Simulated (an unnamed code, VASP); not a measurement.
**ZrH5: VASP beside the unnamed code**

The input INCAR:

```
PREC     = Accurate       # precision mode
ENCUT    = 600            # plane-wave cutoff, eV
EDIFF    = 1E-6           # SCF threshold, eV
ISMEAR   = 0              # smearing method
SIGMA    = 0.2            # smearing width, eV
LREAL    = F              # projectors in reciprocal space
LASPH    = T              # aspherical terms in the spheres
NELM     = 60             # most SCF steps
ALGO     = Normal         # electronic algorithm
ISIF     = 3              # what is computed and relaxed
LWAVE    = F              # write WAVECAR
LCHARG   = F              # write CHGCAR
GGA      = PE             # functional
IBRION   = 2              # ionic algorithm
NSW      = 36             # ionic steps
EDIFFG   = -0.08          # ionic threshold
```

The input KPOINTS:

```
regular mesh
0
Gamma
  6 6 3
```

File POSCAR:

```
ZrH5
1.0
    4.7449920100     -1.4658699500      0.0000000000
    4.7449920100      1.4658699500      0.0000000000
   -1.7204890100      0.0000000000      5.3361939400
Zr H
1 5
Direct
    0.5000000000      0.5000000000      0.5000000000
    0.1759916500      0.1759916500      0.3289647400
    0.8274600500      0.8274600500      0.1538687200
    0.5000000000      0.5000000000      0.0000000000
    0.1725399500      0.1725399500      0.8461312800
    0.8240083500      0.8240083500      0.6710352600
```

Input for the unnamed code:

```yaml
crystal:
  lattice:
    - [4.74499201, -1.46586995, 0.0]
    - [4.74499201, 1.46586995, 0.0]
    - [-1.72048901, 0.0, 5.33619394]
  atoms:
    - { symbol: Zr, position: [0.5, 0.5, 0.5] }
    - { symbol: H, position: [0.17599165, 0.17599165, 0.32896474] }
    - { symbol: H, position: [0.82746005, 0.82746005, 0.15386872] }
    - { symbol: H, position: [0.5, 0.5, 0.0] }
    - { symbol: H, position: [0.17253995, 0.17253995, 0.84613128] }
    - { symbol: H, position: [0.82400835, 0.82400835, 0.67103526] }
basis:
  ecutwfc: 420
kpoints:
  mp_grid: { grid: [6, 6, 3] }
hamiltonian:
  xc: pbe
scf:
  occupations: { method: gaussian, width: 0.2 }
  lower_state_search: "off"
output:
  forces: true
  stress: true
  eigenvalues: true
relax:
  adjacent_minimum: "off"
  f_tol: 0.08
  max_steps: 16
  cell: { stress_tol: 0.8 }
```

Change from the starting cell: species swapped into the YMg5 type (C2/m, No. 12).

Alike in both runs: task relaxation of cell and atoms; functional PBE; k mesh 6 × 6 × 3; occupations gaussian, width 0.2 eV; no spin polarisation.

|  | VASP | unnamed code |
| --- | --- | --- |
| version | VASP 6.6.1 | unnamed code |
| potentials or method | VASP PAW PBE potentials, release 64 (Zr_sv, H), cutoff 600 eV | scalar-relativistic, plane waves, PAW |
| valence electrons in the cell | 17 | 17 |

```tsv
	VASP	unnamed code	unnamed code less VASP
gap on the k mesh at the Fermi level, each at its own relaxed structure (eV)	none	none	-
relaxed volume (Å³/atom)	6.31	6.34	+0.026
relaxed length of the cell vector where the two differ most in proportion (Å)	3.251	3.273	+0.0220
```

A gap of «none» marks a metal or a gap that the smearing closes.

The k mesh is coarse, so the values compare programs but aren't converged. Noted on VASP's run: the volume moved by over 15 %.

Run times:

- unnamed code: 104 s of wall time on 1 thread of an Intel Xeon at 2.5 GHz (Skylake/Cascade Lake), started by `dft run input.yaml --threads 1 --pin off --max-ram 2560MiB --backend cpu --events-out ev --progress --plain --runs-dir out`.

Each time is that of a single run on a host shared with other jobs, which can slow it. The unnamed code's time covers its whole relaxation, of 15 steps. The unnamed code was a development build. These times show the scale of the cost.
